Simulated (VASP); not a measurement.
# CdSe in VASP: a series of runs

CdSe is run at these levels: PBEsol; tasks: single point.

Everything below comes from runs of VASP 6.6.1. Logs are shortened: lines on timing, memory, paths and dates and some standing lists are left out, and cuts for length are marked.

## (1) The cell of the first run

The cell holds a repeated cell, 18 atoms: a = 4.301 Å, b = 4.301 Å, c = 31.603 Å, α = 90.00°, β = 90.00°, γ = 120.00°.

## (2) Single point, PBEsol

Contents of INCAR:

```
PREC = Accurate
ENCUT = 400
EDIFF = 1E-6
ISMEAR = 0
SIGMA = 0.03
LREAL = False
LASPH = True
NELM = 120
ALGO = Normal
ISIF = 2
LWAVE = False
LCHARG = False
GGA = PS
NBANDS = 96
GGA_COMPAT = False
```

Contents of KPOINTS:

```
Automatic mesh
0
Gamma
  6 6 1
```

Contents of POSCAR:

```
CdSe
1.0
    4.3005706524      0.0000000000      0.0000000000
   -2.1502853262      3.7244034357      0.0000000000
    0.0000000000      0.0000000000     31.6026120149
Cd Se
9 9
Direct
    0.0000000000      0.0000000000     -0.0000000175
    0.3333333333      0.6666666667      0.1111110936
    0.6666666667      0.3333333333      0.2222222047
    0.0000000000      0.0000000000      0.3333333158
    0.3333333333      0.6666666667      0.4444444269
    0.6666666667      0.3333333333      0.5555555380
    0.0000000000      0.0000000000      0.6666666491
    0.3333333333      0.6666666667      0.7777777602
    0.6666666667      0.3333333333      0.8888888713
    0.0000000000      0.0000000000      0.0833333114
    0.3333333333      0.6666666667      0.1944444225
    0.6666666667      0.3333333333      0.3055555337
    0.0000000000      0.0000000000      0.4166666448
    0.3333333333      0.6666666667      0.5277777559
    0.6666666667      0.3333333333      0.6388888670
    0.0000000000      0.0000000000      0.7499999781
    0.3333333333      0.6666666667      0.8611110892
    0.6666666667      0.3333333333      0.9722222003
```

Potentials or basis: VASP PAW PBE potentials, release 64 (Cd, Se).

Command:

```
$ cat potpaw_PBE.64/Cd/POTCAR potpaw_PBE.64/Se/POTCAR > POTCAR
$ mpirun -np 1 vasp_std > vasp.out
```

OUTCAR:

```text
PREC = Accurate
   ENCUT = 400
   EDIFF = 1E-6
   ISMEAR = 0
   LREAL = False
   LASPH = True
   NELM = 120
   ISIF = 2
   GGA = PS

 ion  position               nearest neighbor table
   1  0.000  0.000  1.000-  10 2.63  18 2.63  18 2.63  18 2.63
   2  0.333  0.667  0.111-  11 2.63  10 2.63  10 2.63  10 2.63
   3  0.667  0.333  0.222-  12 2.63  11 2.63  11 2.63  11 2.63
   4  0.000  0.000  0.333-  13 2.63  12 2.63  12 2.63  12 2.63
   5  0.333  0.667  0.444-  14 2.63  13 2.63  13 2.63  13 2.63
   6  0.667  0.333  0.556-  15 2.63  14 2.63  14 2.63  14 2.63
[... 10 lines left out ...]
  17  0.333  0.667  0.861-   8 2.63   9 2.63   9 2.63   9 2.63
  18  0.667  0.333  0.972-   9 2.63   1 2.63   1 2.63   1 2.63

  LATTYP: Found a hexagonal cell.
 ALAT       =     4.3005706524
 C/A-ratio  =     7.3484694403

  Lattice vectors:

 A1 = (   4.3005706524,   0.0000000000,   0.0000000000)
 A2 = (  -2.1502853262,   3.7244034357,   0.0000000000)
 A3 = (   0.0000000000,   0.0000000000,  31.6026120149)

Analysis of symmetry for initial positions (statically):
=====================================================================
 Subroutine PRICEL returns following result:

  LATTYP: Found a face centered cubic cell.
 ALAT       =     6.0819254589

  Lattice vectors:

 A1 = (   2.1502853260,  -1.2414678118,   3.5114013346)
 A2 = (  -0.0000000002,   2.4829356239,   3.5114013346)
 A3 = (  -2.1502853258,  -1.2414678121,   3.5114013346)

   9 primitive cells build up your supercell.

 Routine SETGRP: Setting up the symmetry group for a
 hexagonal supercell.

 Subroutine GETGRP returns: Found  6 space group operations
 (whereof  6 operations were pure point group operations)
 out of a pool of 24 trial point group operations.

The static configuration has the point symmetry C_3v.

Analysis of symmetry for dynamics (positions and initial velocities):
=====================================================================
 Subroutine PRICEL returns following result:

  LATTYP: Found a face centered cubic cell.
 ALAT       =     6.0819254589

  Lattice vectors:

 A1 = (   2.1502853260,  -1.2414678118,   3.5114013346)
 A2 = (  -0.0000000002,   2.4829356239,   3.5114013346)
 A3 = (  -2.1502853258,  -1.2414678121,   3.5114013346)

[... 91 lines left out ...]
   EDIFF  = 0.1E-05   stopping-criterion for ELM
   LREAL  =      F    real-space projection
   EDIFFG = 0.1E-04   stopping-criterion for IOM
   NSW    =      0    number of steps for IOM
   IBRION =     -1    ionic relax: 0-MD 1-quasi-New 2-CG
   NFREE  =      0    steps in history (QN), initial steepest desc. (CG)
   ISIF   =      2    stress and relaxation
   ISYM   =      2    0-nonsym 1-usesym 2-fastsym
   POTIM  = 0.5000    time-step for ionic-motion
   TEBEG  =    0.0;   TEEND  =   0.0 temperature during run
   PSTRESS=    0.0 pullay stress
   NELECT =     162.0000    total number of electrons
   NUPDOWN=      -1.0000    fix difference up-down
   EMIN   =  10.00;   EMAX   =-10.00  energy-range for DOS
   EFERMI =   0.00;   METHOD = LEGACY
   ISMEAR =     0;   SIGMA  =   0.03  broadening in eV -4-tet -1-fermi 0-gaus
   EFERMI_NEDOS =   21; number of points for ismear=-14 and -15
   IALGO  =     38    algorithm
   IMIX   =      4    mixing-type and parameters
     AMIX     =   0.40;   BMIX     =  1.00
     AMIX_MAG =   1.60;   BMIX_MAG =  1.00
  volume/ion in A,a.u.               =      28.12       189.77
  Fermi-wavevector in a.u.,A,eV,Ry     =   1.119811  2.116135 17.061376  1.253976
  Thomas-Fermi vector in A             =   2.256452
   LORBIT       =      0    0 simple, 1 ext, 2 COOP (PROOUT), +10 PAW based schemes
   GGA     = PS    functional components
   LHFCALC =     F    Hartree Fock is set to
   AEXX    =    0.0000 exact exchange contribution
   IVDW    =     0    specifies the selected vdW correction
   LEPSILON=     F    determine dielectric tensor
   LRPA    =     F    only Hartree local field effects (RPA)
 non-spin polarized calculation
 Gauss-broadening in eV      SIGMA  =   0.03
  energy-cutoff  :      400.00
  volume of cell :      506.18
 maximum number of plane-waves:      9236
 NGX is ok and might be reduce to    28
   NGX = 13   NGY = 13   NGZ =103

 number of electron     162.0000003 magnetization

 Free energy of the ion-electron system (eV)
  ---------------------------------------------------
  ext. energy  EPLUGINS =         0.00000000
  ---------------------------------------------------
  free energy    TOTEN  =       -55.56126589 eV

  energy without entropy =      -55.56126589  energy(sigma->0) =      -55.56126589

 E-fermi :   0.9612     XC(G=0):  -9.0997

 val. band max:        0.8167298484   @ k =   0.0000   0.0000   0.0000
 cond. band min:       1.2969725744   @ k =   0.0000   0.0000   0.0000
 fundamental gap:      0.4802427260
 Fermi energy:         0.9612051655

 k-point     1 :       0.0000    0.0000    0.0000
  band No.  band energies     occupation
      1     -11.8095      2.00000
      2     -11.7658      2.00000
      3     -11.7658      2.00000
      4     -11.6540      2.00000
      5     -11.6540      2.00000
      6     -11.5251      2.00000
[... 661 lines left out ...]
     92       6.1577      0.00000
     93       6.1577      0.00000
 [bands above 93 left out]

------------------------ aborting loop because EDIFF is reached ----------------------------------------

  FORCE on cell =-STRESS in cart. coord.  units (eV):
  Direction    XX          YY          ZZ          XY          YZ          ZX
  --------------------------------------------------------------------------------------
  -------------------------------------------------------------------------------------
  Total       -0.0751163     -0.0751163     -0.1934319      0.0000000      0.0000000     -0.0000000
  in kB       -0.2377601     -0.2377601     -0.6122557      0.0000000      0.0000000     -0.0000000
  external PRESSURE =      -0.3625920 kB  Pullay stress =       0.0000000 kB

 VOLUME and BASIS-vectors are now :
 -----------------------------------------------------------------------------
  energy-cutoff  :      400.00
  volume of cell :      506.18
      direct lattice vectors                 reciprocal lattice vectors
     4.300570652  0.000000000  0.000000000     0.232527281  0.134249688  0.000000000
    -2.150285326  3.724403436  0.000000000     0.000000000  0.268499376  0.000000000
     0.000000000  0.000000000 31.602612015     0.000000000  0.000000000  0.031642954

 POSITION                                       TOTAL-FORCE (eV/Angst)
 -----------------------------------------------------------------------------------
      0.00000      0.00000     31.60261         0.000000     -0.000000      0.001235
     -0.00000      2.48294      3.51140        -0.000000      0.000000      0.001235
      2.15029      1.24147      7.02280         0.000000     -0.000000      0.001235
      0.00000      0.00000     10.53420        -0.000000     -0.000000      0.001235
     -0.00000      2.48294     14.04560        -0.000000     -0.000000      0.001235
      2.15029      1.24147     17.55701         0.000000     -0.000000      0.001235
[... 10 lines left out ...]
     -0.00000      2.48294     27.21336        -0.000000     -0.000000     -0.001235
      2.15029      1.24147     30.72476        -0.000000     -0.000000     -0.001235
 -----------------------------------------------------------------------------------
    total drift:                                0.000002     -0.000001      0.000078

  FREE ENERGIE OF THE ION-ELECTRON SYSTEM (eV)
  ---------------------------------------------------
  free  energy   TOTEN  =       -55.5612658888 eV

  energy  without entropy=      -55.5612658888  energy(sigma->0) =      -55.56126589
```

It took 21 min on 1 thread of Intel Xeon 8259CL, shared host; peak memory 0.48 GiB.

What came out:

```yaml
Free_energy: -55.5613 eV
Pressure: 0.0 GPa
Band_gap_on_the_k_mesh: 0.48 eV
```

Levels at points of the mesh, in eV from the valence-band top:
| k point | band 77 | band 78 | band 79 | band 80 | band 81 | band 82 | band 83 | band 84 | band 85 | band 86 |
| --- | --- | --- | --- | --- | --- | --- | --- | --- | --- | --- |
| (0.00, 0.00, 0.00) | -0.10 | -0.10 | 0.00 | 0.00 | 0.00 | 0.48 | 1.40 | 1.40 | 2.11 | 2.11 |
| (0.50, 0.00, 0.00) | -1.08 | -0.90 | -0.90 | -0.80 | -0.80 | 2.45 | 2.45 | 3.00 | 3.28 | 3.28 |

Caveat: the PAW data sets were made with another functional, which shifts forces and pressure a little.

(Part 1 of 2 ends here.)
